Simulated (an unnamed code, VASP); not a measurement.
One calculation of IrO2, two programs

```
Ir O
1.0
     4.47155    0.00000    0.00000
     0.00000    4.47155    0.00000
     0.00000    0.00000    3.15354
Ir O
2 4
Direct
  0.50000 0.50000 0.50000
  0.00000 0.00000 0.00000
  0.69122 0.69122 0.00000
  0.80878 0.19122 0.50000
  0.30878 0.30878 0.00000
  0.19122 0.80878 0.50000
```

Alike in both runs: functional PBEsol; k mesh 8 × 8 × 12; occupations gaussian, width 0.1 eV; no spin polarisation.

The unnamed code relaxed the structure, and its values are those at the end. VASP's run is a single point on that final structure, the one shown.

|  | VASP | unnamed code |
| --- | --- | --- |
| version | VASP 6.6.1 | unnamed code |
| potentials or method | VASP PAW PBE potentials, release 64 (Ir_sv_GW, O) | scalar-relativistic, plane waves, PAW |
| plane-wave cutoff (eV) | 700 | 420 |
| valence electrons in the cell | 58 | 58 |

|  | VASP | unnamed code | unnamed code less VASP |
| --- | --- | --- | --- |
| gap on the k mesh at the Fermi level (eV) | none | none | - |
| pressure (GPa) | -0.3 | 0.0 | +0.29 |
| rms of the force components (eV/Å) | 0.004 | 0.000 | -0.0039 |

VASP's potentials were made for PBE, not for PBEsol. A gap of «none» marks a metal or a gap that the smearing closes.

Spin-orbit coupling is off throughout.
